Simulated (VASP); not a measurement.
# Tc (Fm-3m) in VASP: single point with PBE exchange alone

Aim: the single point of Tc with PBE exchange alone.

Everything below comes from runs of VASP 6.6.1. Logs are shortened: lines on timing, memory, paths and dates and some standing lists are left out, and cuts for length are marked.

## (1) The cell of the first run

Symmetry: Fm-3m, No. 225, cubic system. The conventional cell has a = 3.847 Å, b = 3.847 Å, c = 3.847 Å, α = 90.00°, β = 90.00°, γ = 90.00°. Tc (site symmetry m-3m) has 12 Tc at 2.72 Å within 3.6 Å.

This isn't the form of Tc at room conditions, which is hcp.

## (2) Single point, PBE exchange alone, non-collinear spin, zero start, spin-orbit coupling (14.24 Å³/atom)

The input, INCAR:

```
AGGAC = 0.0
ALDAC = 0.0
ALGO = Normal
EDIFF = 1E-6
ENCUT = 520
GGA = PE
GGA_COMPAT = False
ISIF = 2
ISMEAR = -1
LASPH = True
LCHARG = False
LMAXMIX = 4
LORBIT = 11
LORBMOM = True
LREAL = False
LSORBIT = True
LWAVE = False
MAGMOM = 0 0 0
NBANDS = 24
NELM = 150
PREC = Accurate
SIGMA = 0.025
```

The input, KPOINTS:

```
k-points
0
Gamma
  12 12 12
```

The input, POSCAR:

```
Tc
1.0
    0.0000000000      1.9236454180      1.9236454180
    1.9236454180      0.0000000000      1.9236454180
    1.9236454180      1.9236454180      0.0000000000
Tc
1
Direct
    0.0000000000      0.0000000000      0.0000000000
```

Potentials or basis: VASP PAW PBE potentials, release 64 (Tc_pv).

Started as:

```bash
$ cat potpaw_PBE.64/Tc_pv/POTCAR > POTCAR
$ mpirun -np 1 vasp_ncl > vasp.out
```

OUTCAR:

```text
EDIFF = 1E-6
   ENCUT = 520
   GGA = PE
   ISIF = 2
   ISMEAR = -1
   LASPH = True
   LORBIT = 11
   LREAL = False
   LSORBIT = True
   NELM = 150
   PREC = Accurate

 ion  position               nearest neighbor table
   1  0.000  0.000  0.000-

  LATTYP: Found a face centered cubic cell.
 ALAT       =     3.8472908360

  Lattice vectors:

 A1 = (   0.0000000000,   1.9236454180,   1.9236454180)
 A2 = (   1.9236454180,   0.0000000000,   1.9236454180)
 A3 = (   1.9236454180,   1.9236454180,   0.0000000000)

Analysis of symmetry for initial positions (statically):
=====================================================================
 Subroutine PRICEL returns:
 Original cell was already a primitive cell.

 Routine SETGRP: Setting up the symmetry group for a
 face centered cubic supercell.

 Subroutine GETGRP returns: Found 48 space group operations
 (whereof 48 operations were pure point group operations)
 out of a pool of 48 trial point group operations.

The static configuration has the point symmetry O_h .

Analysis of symmetry for dynamics (positions and initial velocities):
=====================================================================
 Subroutine PRICEL returns:
 Original cell was already a primitive cell.

 Routine SETGRP: Setting up the symmetry group for a
 face centered cubic supercell.

 Subroutine GETGRP returns: Found 48 space group operations
 (whereof 48 operations were pure point group operations)
 out of a pool of 48 trial point group operations.

The dynamic configuration has the point symmetry O_h .

Analysis of structural, dynamic, and magnetic symmetry:
=====================================================================
 Subroutine PRICEL returns:
 Original cell was already a primitive cell.

 Routine SETGRP: Setting up the symmetry group for a
 face centered cubic supercell.

 Subroutine GETGRP returns: Found 48 space group operations
 (whereof 48 operations were pure point group operations)
 out of a pool of 48 trial point group operations.

The overall configuration has the point symmetry O_h .

 Subroutine INISYM returns: Found 48 space group operations
 (whereof 48 operations are pure point group operations),
 and found     1 'primitive' translations

[... 145 lines left out ...]
 cond. band min:      14.8132693313   @ k =  -0.3333   0.3333   0.1667
 fundamental gap:      0.0413066387
 Fermi energy:        14.7840885140

 k-point     1 :       0.0000    0.0000    0.0000
  band No.  band energies     occupation
      1     -25.5490      1.00000
      2     -25.5490      1.00000
      3     -22.6217      1.00000
      4     -22.6217      1.00000
      5     -22.6217      1.00000
      6     -22.6217      1.00000
[... 637 lines left out ...]
     23      33.3619      0.00000
     24      33.3619      0.00000

 [... further k-points ...]

------------------------ aborting loop because EDIFF is reached ----------------------------------------

  FORCE on cell =-STRESS in cart. coord.  units (eV):
  Direction    XX          YY          ZZ          XY          YZ          ZX
  --------------------------------------------------------------------------------------
  -------------------------------------------------------------------------------------
  Total        3.1577646      3.1577646      3.1577646      0.0000000      0.0000000      0.0000000
  in kB      355.3736936    355.3736936    355.3736936      0.0000000      0.0000000      0.0000000
  external PRESSURE =     355.3736936 kB  Pullay stress =       0.0000000 kB

 VOLUME and BASIS-vectors are now :
 -----------------------------------------------------------------------------
  energy-cutoff  :      520.00
  volume of cell :       14.24
      direct lattice vectors                 reciprocal lattice vectors
     0.000000000  1.923645418  1.923645418    -0.259923162  0.259923162  0.259923162
     1.923645418  0.000000000  1.923645418     0.259923162 -0.259923162  0.259923162
     1.923645418  1.923645418  0.000000000     0.259923162  0.259923162 -0.259923162

 POSITION                                       TOTAL-FORCE (eV/Angst)
 -----------------------------------------------------------------------------------
      0.00000      0.00000      0.00000         0.000000      0.000000      0.000000
 -----------------------------------------------------------------------------------
    total drift:                               -0.000000     -0.000000     -0.000000

  FREE ENERGIE OF THE ION-ELECTRON SYSTEM (eV)
  ---------------------------------------------------
  free  energy   TOTEN  =        -7.5546360665 eV

  energy  without entropy=       -7.5519139543  energy(sigma->0) =       -7.55327501

 orbital moment (x)

 # of ion     p       d       tot
 ----------------------------------------
  1        -0.000  -0.000  -0.000
 ----------------------------------------
           -0.000  -0.000  -0.000

 orbital moment (y)

 # of ion     p       d       tot
 ----------------------------------------
  1        -0.000   0.000   0.000
 ----------------------------------------
           -0.000   0.000   0.000

 orbital moment (z)

 # of ion     p       d       tot
 ----------------------------------------
  1         0.000   0.000   0.000
 ----------------------------------------
            0.000   0.000   0.000

 Spin-Orbit-Coupling matrix elements

 Ion:    1  E_soc:     -0.1961324
 l=   1
     0.0000000    -0.0262840    -0.0262840
    -0.0262840     0.0000000    -0.0262840
    -0.0262840    -0.0262840     0.0000000
 l=   2
     0.0000000    -0.0011947     0.0000000    -0.0011947    -0.0052100
    -0.0011947     0.0000000    -0.0039075    -0.0011947    -0.0013025
     0.0000000    -0.0039075     0.0000000    -0.0039075     0.0000000
    -0.0011947    -0.0011947    -0.0039075     0.0000000    -0.0013025
    -0.0052100    -0.0013025     0.0000000    -0.0013025     0.0000000
 l=   3
     0.0000000     0.0000000     0.0000000     0.0000000     0.0000000     0.0000000     0.0000000
     0.0000000     0.0000000     0.0000000     0.0000000     0.0000000     0.0000000     0.0000000
     0.0000000     0.0000000     0.0000000     0.0000000     0.0000000     0.0000000     0.0000000
     0.0000000     0.0000000     0.0000000     0.0000000     0.0000000     0.0000000     0.0000000
     0.0000000     0.0000000     0.0000000     0.0000000     0.0000000     0.0000000     0.0000000
     0.0000000     0.0000000     0.0000000     0.0000000     0.0000000     0.0000000     0.0000000
     0.0000000     0.0000000     0.0000000     0.0000000     0.0000000     0.0000000     0.0000000

 total charge

# of ion       s       p       d       tot
------------------------------------------
    1        0.480   6.492   5.169  12.140

 magnetization (x)

# of ion       s       p       d       tot
------------------------------------------
    1       -0.000  -0.000   0.000  -0.000

 magnetization (y)

# of ion       s       p       d       tot
------------------------------------------
    1        0.000  -0.000  -0.000  -0.000

 magnetization (z)

# of ion       s       p       d       tot
------------------------------------------
    1       -0.000   0.000   0.000   0.000
```

stdout:

```text
POSCAR found type information on POSCAR Tc
 POSCAR found :  1 types and       1 ions
 scaLAPACK will be used
 LDA part: xc-table for (Slater+PW92), standard interpolation
 POSCAR, INCAR and KPOINTS ok, starting setup
 FFT: planning ... GRIDC
 FFT: planning ... GRID_SOFT
 FFT: planning ... GRID
 WAVECAR not read
 entering main loop
```

Wall time 31 s (1 thread of AMD EPYC 7R13 (Zen 3), shared host); peak memory 0.15 GiB.

Results:

| Quantity | Value |
| --- | --- |
| Free energy | -7.5546 eV |
| Pressure | 35.5 GPa |
| Net moment | 0.00 μB per cell |
| Valence electrons inside the program's atomic spheres | Tc 12.14 |

Moments on the atoms (μB; x, y, z):
```
Tc  0.00 0.00 0.00
```

Caveat: the cell stands under pressure.
